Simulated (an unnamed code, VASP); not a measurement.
## ZnSe in VASP and in the unnamed code

The input POSCAR:

```
ZnSe
1.0
    0.0000000000      2.6907996506      2.6907996506
    2.6907996506      0.0000000000      2.6907996506
    2.6907996506      2.6907996506      0.0000000000
Zn Se
1 1
Direct
    0.0000000000      0.0000000000      0.0000000000
    0.2500000000      0.2500000000      0.2500000000
```

INCAR.step1

```
ALGO = Normal
EDIFF = 1E-5
ENCUT = 520
GGA = PE
ISIF = 2
ISMEAR = 0
LASPH = True
LCHARG = False
LREAL = False
LWAVE = True
NBANDS = 16
NELM = 100
PREC = Accurate
SIGMA = 0.01
```

The input INCAR.step2:

```
ALGO = Normal
EDIFF = 1E-7
ENCUT = 520
GGA = PE
HFSCREEN = 0.2079
ISIF = 2
ISMEAR = 0
ISTART = 1
LASPH = True
LCHARG = False
LHFCALC = True
LREAL = False
LWAVE = False
NBANDS = 16
NELM = 100
PREC = Accurate
PRECFOCK = Normal
SIGMA = 0.01
```

The input KPOINTS:

```
k-points
0
Gamma
  6 6 6
```

Input for the unnamed code:

```yaml
crystal:
  lattice:
    - [0.0, 2.6907996506, 2.6907996506]
    - [2.6907996506, 0.0, 2.6907996506]
    - [2.6907996506, 2.6907996506, 0.0]
  atoms:
    - { symbol: Zn, position: [0.0, 0.0, 0.0] }
    - { symbol: Se, position: [0.25, 0.25, 0.25] }
kpoints:
  mp_grid: { grid: [6, 6, 6] }
  band_path:
    path:
      - [0.0, 0.0, 0.0]
      - [-0.5, -0.5, 0.0]
      - [-0.375, -0.375, 0.25]
      - [-0.375, 0.0, 0.375]
      - [0.0, 0.0, 0.5]
      - [-0.5, -0.25, 0.25]
    npoints: 1
hamiltonian:
  xc: hse06
scf:
  occupations: { method: fixed }
  n_extra_bands: 4
output:
  forces: true
  stress: true
  eigenvalues: true
```

Change from the starting cell: hydrostatic strain -5.0%.

Alike in both runs: task single point; functional HSE06; k mesh 6 × 6 × 6; no spin polarisation.

```csv
,VASP,unnamed code
version,VASP 6.6.1,unnamed code
potentials or method,"VASP PAW PBE potentials, release 64 (Zn, Se)","plane waves, PAW"
plane-wave cutoff (eV),520,420
occupations,"gaussian, width 0.01 eV",fixed
valence electrons in the cell,18,28
```

```csv
,VASP,unnamed code,unnamed code less VASP
gap on the k mesh at the Fermi level (eV),3.14,3.14,+0.003
pressure (GPa),15.8,15.8,-0.06
```

VASP's potentials hold 18 valence electrons a cell and the unnamed code's 28, so a difference there can come from the potentials and not from the codes. The unnamed code's warnings: stress exchange threshold loose, stress scf threshold loose.

Time and hardware:

|  | VASP | unnamed code |
| --- | --- | --- |
| wall time | not given | 127 s |
| run on | 1 core | 4 threads |
| processor | Intel Xeon Platinum 8488C (Sapphire Rapids) | Intel Xeon at 2.5 GHz (Skylake/Cascade Lake) |
| launch command | `mpirun -np 1 vasp_std > vasp.out` | `dft run input.yaml --threads 4 --pin off --max-ram 4608MiB --backend cpu --events-out ev --progress --plain --runs-dir out` |

Each run was timed once on a host shared with other jobs, which can slow it. A time includes anything else that the run computed. The unnamed code was a development build.
